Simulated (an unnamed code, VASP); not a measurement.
Two plane-wave programs on Hf3Si2N

```
CELL_PARAMETERS angstrom
2.94684 0.00000 0.00000
0.00000 7.90908 0.00000
0.00000 0.00000 6.33787
ATOMIC_POSITIONS crystal
Hf 0.00000 0.31428 0.50000
Hf 0.00000 0.68572 0.50000
Hf 0.50000 0.00000 0.50000
Si 0.00000 0.00000 0.17410
Si 0.00000 0.00000 0.82590
N 0.50000 0.50000 0.00000
```

Alike in both runs: functional PBE; k mesh 6 × 4 × 4; occupations gaussian, width 0.1 eV; no spin polarisation.

The unnamed code relaxed the structure, and its values are those at the end. VASP's run is a single point on that final structure, the one shown.

|  | VASP | unnamed code |
| --- | --- | --- |
| version | VASP 6.6.1 | unnamed code |
| potentials or method | VASP PAW PBE potentials, release 64 (Hf_pv, Si, N) | scalar-relativistic, plane waves, PAW |
| plane-wave cutoff (eV) | 520 | 420 |
| valence electrons in the cell | 43 | 91 |

VASP gave:

| Quantity | Value |
| --- | --- |
| gap on the k mesh at the Fermi level (eV) | none |
| pressure (GPa) | 0.0 |
| rms of the force components (eV/Å) | 0.020 |

Estimate the unnamed code's values.

gap on the k mesh at the Fermi level (eV): none; pressure (GPa): 0.1; rms of the force components (eV/Å): 0.018.

A gap of «none» marks a metal or a gap that the smearing closes. VASP's potentials hold 43 valence electrons a cell and the unnamed code's 91, so a difference there can come from the potentials and not from the codes.

Neither program's run includes spin-orbit coupling.

Run times:

|  | unnamed code | VASP |
| --- | --- | --- |
| wall time | 16 min | not given |
| run on | 1 thread | 1 core |
| processor | Intel Xeon at 2.5 GHz (Skylake/Cascade Lake) | Intel Xeon Platinum 8259CL (Skylake/Cascade Lake) |
| launch command | `dft run input.yaml --threads 1 --pin off --max-ram 2560MiB --backend cpu --events-out ev --progress --plain --runs-dir out` | `mpirun -np 1 vasp_std > vasp.out` |

Each run was timed once on a shared host, so it is rough. The unnamed code's time covers its whole relaxation, of 28 steps. The unnamed code was a development build. These times show the scale of the cost.
